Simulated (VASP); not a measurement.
# BeB107N107 (a cell with a defect) in VASP: further runs

The runs below take BeB107N107 (a cell with a defect) through single point, with PBE.

All numbers are computed with VASP 6.6.1; they aren't measurements. Logs are shortened: lines on timing, memory, paths and dates and some standing lists are left out, and cuts for length are marked.

## (1) The cell of the first run

The cell holds a defect, 215 atoms: a = 10.872 Å, b = 10.872 Å, c = 10.872 Å, α = 90.00°, β = 90.00°, γ = 90.00°.

## (2) Single point, PBE

Contents of INCAR:

```
SYSTEM = BeB107N107
ALGO = Normal ; EDIFF = 1E-6
ENCUT = 520 ; GGA = PE
ISIF = 2 ; ISMEAR = 0
LASPH = .TRUE. ; LCHARG = .FALSE.
LREAL = Auto ; LWAVE = .FALSE.
NBANDS = 542 ; NCORE = 4
NELM = 80 ; PREC = Accurate
SIGMA = 0.01
```

Contents of KPOINTS:

```
k-points
0
G
  1 1 1
  0 0 0
```

Contents of POSCAR:

```
BeB107N107
1.0
   10.8723311500      0.0000000000      0.0000000000
    0.0000000000      0.0000000000    -10.8723311500
    0.0000000000     10.8723311500      0.0000000000
B N Be
107 107 1
Direct
   -0.0002966239      0.0001689507     -0.0000054265
   -0.0000822141      0.1669547796      0.1667037843
    0.1665074397      0.0003828553      0.1667086137
    0.1665020978      0.1669494193      0.0001066640
   -0.0000901990      0.0003821386      0.3332858410
   -0.0001585613      0.1671505281      0.5000838217
[... 207 lines left out ...]
    0.9163830304      0.9168318317      0.9165929918
    0.4984209544      0.4988414125      0.6651889267
```

Potentials or basis: VASP PAW PBE potentials, release 64 (B, N, Be).

Run with:

```sh
> cat potpaw_PBE.64/B/POTCAR potpaw_PBE.64/N/POTCAR potpaw_PBE.64/Be/POTCAR > POTCAR
> mpirun -np 4 vasp_gam > vasp.out
```

OUTCAR:

```text
SYSTEM = BeB107N107
   EDIFF = 1E-6
   ENCUT = 520
   GGA = PE
   ISIF = 2
   ISMEAR = 0
   LASPH = .TRUE.
   LREAL = Auto
   NELM = 80
   PREC = Accurate

 ion  position               nearest neighbor table
   1  1.000  0.000  1.000- 181 1.57 133 1.57 214 1.57 116 1.57
   2  1.000  0.167  0.167- 108 1.57 182 1.57 181 1.57 109 1.57
   3  0.167  0.000  0.167- 108 1.57 110 1.57 135 1.57 133 1.57
   4  0.167  0.167  0.000- 110 1.57 109 1.57 116 1.57 119 1.57
   5  1.000  0.000  0.333- 108 1.57 185 1.57 206 1.57 137 1.57
   6  1.000  0.167  0.500- 186 1.57 185 1.57 112 1.57 113 1.57
[... 45 lines left out ...]
  52  0.500  0.500  0.999- 166 1.56 163 1.57 158 1.57 157 1.57
  53  0.333  0.334  0.333- 156 1.56 111 1.57 149 1.57 126 1.57
  54  0.329  0.503  0.496- 126 1.53 127 1.54 160 1.54
  55  0.503  0.330  0.496- 149 1.53 151 1.54 161 1.54
  56  0.500  0.500  0.333- 161 1.57 160 1.57 156 1.57 159 1.57
  57  0.330  0.330  0.670- 115 1.53 130 1.54 153 1.54
  58  0.333  0.502  0.833- 164 1.53 131 1.57 163 1.58 130 1.58
  59  0.502  0.334  0.833- 165 1.53 155 1.57 163 1.58 153 1.58
  60  0.333  0.667  1.000- 175 1.57 131 1.57 134 1.57 157 1.57
  61  0.333  0.834  0.167- 134 1.57 168 1.57 135 1.57 167 1.57
  62  0.500  0.667  0.167- 157 1.57 169 1.57 167 1.57 159 1.57
  63  0.500  0.834  1.000- 175 1.56 178 1.57 169 1.57 168 1.57
[... 149 lines left out ...]
 213  0.916  0.750  0.750-  33 1.57  34 1.57 107 1.57 106 1.57
 214  0.916  0.917  0.917-  34 1.57  82 1.57   1 1.57  99 1.57
 215  0.498  0.499  0.665- 165 1.64 162 1.65 164 1.65

  LATTYP: Found a simple cubic cell.
 ALAT       =    10.8723311500

  Lattice vectors:

 A1 = (  10.8723311500,   0.0000000000,   0.0000000000)
 A2 = (   0.0000000000,   0.0000000000, -10.8723311500)
 A3 = (   0.0000000000,  10.8723311500,   0.0000000000)

Analysis of symmetry for initial positions (statically):
=====================================================================
 Subroutine PRICEL returns:
 Original cell was already a primitive cell.

 Routine SETGRP: Setting up the symmetry group for a
 simple cubic supercell.

 Subroutine GETGRP returns: Found  1 space group operations
 (whereof  1 operations were pure point group operations)
 out of a pool of 48 trial point group operations.

The static configuration has the point symmetry C_1 .

Analysis of symmetry for dynamics (positions and initial velocities):
=====================================================================
 Subroutine PRICEL returns:
 Original cell was already a primitive cell.

 Routine SETGRP: Setting up the symmetry group for a
 simple cubic supercell.

 Subroutine GETGRP returns: Found  1 space group operations
 (whereof  1 operations were pure point group operations)
 out of a pool of 48 trial point group operations.

The dynamic configuration has the point symmetry C_1 .

 Subroutine INISYM returns: Found  1 space group operations
 (whereof  1 operations are pure point group operations),
 and found     1 'primitive' translations

----------------------------------------------------------------------------------------

                                     Primitive cell

  volume of cell :    1285.1920

  direct lattice vectors                    reciprocal lattice vectors
    10.872331150  0.000000000  0.000000000     0.091976595  0.000000000  0.000000000
     0.000000000  0.000000000-10.872331150     0.000000000  0.000000000 -0.091976595
     0.000000000 10.872331150  0.000000000     0.000000000  0.091976595  0.000000000

  length of vectors
    10.872331150 10.872331150 10.872331150     0.091976595  0.091976595  0.091976595

  position of ions in fractional coordinates (direct lattice)
     0.999703376  0.000168951  0.999994573
     0.999917786  0.166954780  0.166703784
     0.166507440  0.000382855  0.166708614
     0.166502098  0.166949419  0.000106664
     0.999909801  0.000382139  0.333285841
     0.999841439  0.167150528  0.500083822
[... 129 lines left out ...]
     0.083319100  0.750148117  0.583218513
     0.083357882  0.917123710  0.416638096
   k-points           NKPTS =      1   k-points in BZ     NKDIM =      1   number of bands    NBANDS=    542
   number of dos      NEDOS =    301   number of ions     NIONS =    215
   total plane-waves  NPLWV = 592704
   dimension x,y,z NGX =    84 NGY =   84 NGZ =   84
   dimension x,y,z NGXF=   168 NGYF=  168 NGZF=  168
   ions per type =             107 107   1
   NGX,Y,Z   is equivalent  to a cutoff of  12.84, 12.84, 12.84 a.u.
   NGXF,Y,Z  is equivalent  to a cutoff of  25.69, 25.69, 25.69 a.u.
 SYSTEM =  BeB107N107
   PREC   = accura    normal or accurate (medium, high low for compatibility)
   ISTART =      0    job   : 0-new  1-cont  2-samecut
   ICHARG =      2    charge: 1-file 2-atom 10-const
   ISPIN  =      1    spin polarized calculation?
   LNONCOLLINEAR =      F non collinear calculations
   LSORBIT =      F    spin-orbit coupling
   LASPH  =      T    aspherical Exc in radial PAW
   ENCUT  =  520.0 eV  38.22 Ry    6.18 a.u.  20.22 20.22 20.22*2*pi/ulx,y,z
   NELM   =     80;   NELMIN=  2; NELMDL= -5     # of ELM steps
   EDIFF  = 0.1E-05   stopping-criterion for ELM
   LREAL  =      T    real-space projection
   EDIFFG = 0.1E-04   stopping-criterion for IOM
   NSW    =      0    number of steps for IOM
   IBRION =     -1    ionic relax: 0-MD 1-quasi-New 2-CG
   NFREE  =      0    steps in history (QN), initial steepest desc. (CG)
   ISIF   =      2    stress and relaxation
   ISYM   =      2    0-nonsym 1-usesym 2-fastsym
   POTIM  = 0.5000    time-step for ionic-motion
   TEBEG  =    0.0;   TEEND  =   0.0 temperature during run
   PSTRESS=    0.0 pullay stress
   NELECT =     858.0000    total number of electrons
   NUPDOWN=      -1.0000    fix difference up-down
   EMIN   =  10.00;   EMAX   =-10.00  energy-range for DOS
   EFERMI =   0.00;   METHOD = LEGACY
   ISMEAR =     0;   SIGMA  =   0.01  broadening in eV -4-tet -1-fermi 0-gaus
   EFERMI_NEDOS =   21; number of points for ismear=-14 and -15
   IALGO  =     38    algorithm
   IMIX   =      4    mixing-type and parameters
     AMIX     =   0.40;   BMIX     =  1.00
     AMIX_MAG =   1.60;   BMIX_MAG =  1.00
  volume/ion in A,a.u.               =       5.98        40.34
  Fermi-wavevector in a.u.,A,eV,Ry     =   1.430808  2.703834 27.853990  2.047211
  Thomas-Fermi vector in A             =   2.550613
   LORBIT       =      0    0 simple, 1 ext, 2 COOP (PROOUT), +10 PAW based schemes
   GGA     = PE    functional components
   LHFCALC =     F    Hartree Fock is set to
   AEXX    =    0.0000 exact exchange contribution
   IVDW    =     0    specifies the selected vdW correction
   LEPSILON=     F    determine dielectric tensor
   LRPA    =     F    only Hartree local field effects (RPA)
 non-spin polarized calculation
 Gauss-broadening in eV      SIGMA  =   0.01
  energy-cutoff  :      520.00
  volume of cell :     1285.19
 maximum number of plane-waves:     17253
 NGX is ok and might be reduce to    84

 number of electron     857.9999896 magnetization

 Free energy of the ion-electron system (eV)
  ---------------------------------------------------
  ext. energy  EPLUGINS =         0.00000000
  ---------------------------------------------------
  free energy    TOTEN  =     -1867.91917331 eV

  energy without entropy =    -1867.91917331  energy(sigma->0) =    -1867.91917331

 E-fermi :   7.3382     XC(G=0): -12.7522

 val. band max:        7.2756835868   @ k =   0.0000   0.0000   0.0000
 cond. band min:      11.5771947169   @ k =   0.0000   0.0000   0.0000
 fundamental gap:      4.3015111301
 Fermi energy:         7.3382152660

 k-point     1 :       0.0000    0.0000    0.0000
  band No.  band energies     occupation
      1     -12.8750      2.00000
      2     -12.0344      2.00000
      3     -12.0329      2.00000
      4     -12.0001      2.00000
      5     -11.9973      2.00000
      6     -11.9967      2.00000
[... 433 lines left out ...]
    440      13.0934      0.00000
    441      13.6089      0.00000
 [bands above 441 left out]

------------------------ aborting loop because EDIFF is reached ----------------------------------------

  FORCE on cell =-STRESS in cart. coord.  units (eV):
  Direction    XX          YY          ZZ          XY          YZ          ZX
  --------------------------------------------------------------------------------------
  -------------------------------------------------------------------------------------
  Total        4.5232627      4.4813760      4.5305958     -1.7250788      1.7163741      1.8070578
  in kB        5.6388998      5.5866820      5.6480416     -2.1505597      2.1397080      2.2527584
  external PRESSURE =       5.6245411 kB  Pullay stress =       0.0000000 kB

 VOLUME and BASIS-vectors are now :
 -----------------------------------------------------------------------------
  energy-cutoff  :      520.00
  volume of cell :     1285.19
      direct lattice vectors                 reciprocal lattice vectors
    10.872331150  0.000000000  0.000000000     0.091976595  0.000000000  0.000000000
     0.000000000  0.000000000-10.872331150     0.000000000  0.000000000 -0.091976595
     0.000000000 10.872331150  0.000000000     0.000000000  0.091976595  0.000000000

 POSITION                                       TOTAL-FORCE (eV/Angst)
 -----------------------------------------------------------------------------------
     10.86911     10.87227     -0.00184         0.010659     -0.001893     -0.001140
     10.87144      1.81246     -1.81519         0.008731      0.001493      0.000460
      1.81032      1.81251     -0.00416        -0.000364      0.000076      0.000479
      1.81027      0.00116     -1.81513         0.000654     -0.000701      0.000493
     10.87135      3.62359     -0.00415         0.010099     -0.001036      0.000923
     10.87061      5.43708     -1.81732         0.014393     -0.003449      0.000624
[... 207 lines left out ...]
      9.96322      9.96550     -9.96810        -0.006164     -0.000323     -0.000224
      5.41900      7.23215     -5.42357        -0.009106     -0.004378      0.001779
 -----------------------------------------------------------------------------------
    total drift:                                0.106912      0.038446      0.162545

  FREE ENERGIE OF THE ION-ELECTRON SYSTEM (eV)
  ---------------------------------------------------
  free  energy   TOTEN  =     -1867.9191733104 eV

  energy  without entropy=    -1867.9191733104  energy(sigma->0) =    -1867.91917331
```

Wall time 4.9 min (4 MPI ranks of AMD EPYC 7R13 (Zen 3), shared host); peak memory 0.4 GiB.

Results:

```yaml
Free_energy: -1867.9192 eV
Pressure: 0.6 GPa
Largest_force: 0.036 eV/Å
Band_gap_on_the_k_mesh: 4.30 eV
```

Levels at points of the mesh, in eV from the valence-band top:
```csv
k point,band 427,band 428,band 429,band 430,band 431,band 432
"(0.00, 0.00, 0.00)",-0.06,-0.06,0.00,4.30,4.31,4.47
```

Caveat: the k points lie up to 0.58 Å⁻¹ apart.

(Part 1 of 2 ends here.)
